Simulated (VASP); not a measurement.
A run of VASP 6.6.1 is set up as follows.

Contents of INCAR:

```
PREC     = Accurate       # precision mode
ENCUT    = 600            # plane-wave cutoff, eV
EDIFF    = 1E-8           # SCF threshold, eV
ISMEAR   = 0              # smearing method
SIGMA    = 0.01           # smearing width, eV
LREAL    = F              # projectors in reciprocal space
LASPH    = T              # aspherical terms in the spheres
NELM     = 100            # most SCF steps
ALGO     = Normal         # electronic algorithm
ISIF     = 3              # what is computed and relaxed
LWAVE    = F              # write WAVECAR
LCHARG   = F              # write CHGCAR
GGA      = PE             # functional
IVDW     = 12             # dispersion correction
NBANDS   = 11             # bands
IBRION   = 6              # ionic algorithm
NFREE    = 2            
POTIM    = 0.015          # step
NSW      = 1              # ionic steps
```

KPOINTS

```
Automatic mesh
0
Gamma
  12 12 12
```

Contents of POSCAR:

```
C
1.0
    1.2264699533      0.7081027577      3.0233672474
   -1.2264699533      0.7081027577      3.0233672474
    0.0000000000     -1.4162055154      3.0233672474
C
2
Direct
    0.1664559825      0.1664559825      0.1664559825
    0.8335440175      0.8335440175      0.8335440175
```

Potentials or basis: VASP PAW PBE potentials, release 64 (C).

Run with:

```sh
$ cat potpaw_PBE.64/C/POTCAR > POTCAR
$ mpirun -np 1 vasp_std > vasp.out
```

(1) Predict the Voigt bulk modulus.

(2) Estimate the highest phonon frequency at Γ.

(3) Estimate the dispersion energy per atom.

Answers

(1) 355 GPa.

(2) 1598 cm⁻¹.

(3) -0.176 eV.

Note on the elastic constants: the pressures along x, y and z are 7.2, 7.2 and 6.6 GPa, from the first "in kB" line of OUTCAR. With IBRION = 6, VASP's tables follow a convention in which the nine constants of the upper-left block (C11, C12, …, C33) lack the cell's pressure, while stability, moduli and sound speeds follow from the slopes of stress against strain, which include it. So each of those nine had the mean of the pressures along its two axes added, and the others, such as C44, are unchanged. For a stress that isn't hydrostatic this is approximate, and the constants may still be off by about 0.57 GPa. That makes C11 1270 GPa in place of 1263, and the Voigt bulk modulus 355 GPa in place of 348.

Caveat: the cell is under stress, which shifts elastic constants.

The PBE+D3(BJ) elastic-constant run behind this (2 atoms in its input) took 17 min (wall time) on one MPI rank of Intel Xeon Platinum 8488C (Sapphire Rapids). The host was shared with other jobs.
